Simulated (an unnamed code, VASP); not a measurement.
## Two plane-wave programs on Be7Te

```
Be Te
1.0
     3.96000    0.00000    0.00000
    -1.98000    3.42946    0.00000
     0.00000    0.00000   13.20000
Be Te
14 2
Direct
  0.00000 0.33330 0.20500
  0.33333 0.66667 0.33700
  0.66670 0.66670 0.20500
  0.33330 0.00000 0.20500
  0.66670 0.00000 0.79500
  0.66667 0.33333 0.66300
  0.00000 0.66670 0.79500
  0.33330 0.33330 0.79500
  0.33330 0.00000 0.93200
  0.00000 0.66670 0.06800
  0.33330 0.33330 0.06800
  0.00000 0.33330 0.93200
  0.66670 0.00000 0.06800
  0.66670 0.66670 0.93200
  0.00000 0.00000 0.60800
  0.00000 0.00000 0.39200
```

Alike in both runs: task relaxation of cell and atoms; functional PBE; k mesh 5 × 5 × 2; occupations gaussian, width 0.2 eV; no spin polarisation.

|  | VASP | unnamed code |
| --- | --- | --- |
| version | VASP 6.6.1 | unnamed code |
| potentials or method | VASP PAW PBE potentials, release 64 (Be, Te) | scalar-relativistic, plane waves, PAW |
| plane-wave cutoff (eV) | 600 | 420 |
| valence electrons in the cell | 40 | 60 |

The unnamed code gave:

* gap on the k mesh at the Fermi level, each at its own relaxed structure (eV): none
* relaxed volume (Å³/atom): 11.64
* relaxed length of the cell vector where the two differ most in proportion (Å): 3.877

Problem. Which values does VASP return?

Solution. gap on the k mesh at the Fermi level, each at its own relaxed structure (eV): none; relaxed volume (Å³/atom): 11.61; relaxed length of the cell vector where the two differ most in proportion (Å): 3.874.

A gap of «none» marks a metal or a gap that the smearing closes. VASP's potentials hold 40 valence electrons a cell and the unnamed code's 60, so a difference there can come from the potentials and not from the codes.

The k mesh is coarse, so the values compare programs but aren't converged. Spin-orbit coupling is off throughout.

How long it took:

- unnamed code: 34 s of wall time on 1 thread of an Intel Xeon at 2.7 GHz, started by `dft run input.yaml --threads 1 --pin off --max-ram 2560MiB --backend cpu --events-out ev --progress --plain --runs-dir out`.

Each run was timed once on a host shared with other jobs, which can slow it. The unnamed code's time covers its whole relaxation, of 5 steps. The unnamed code was a development build.
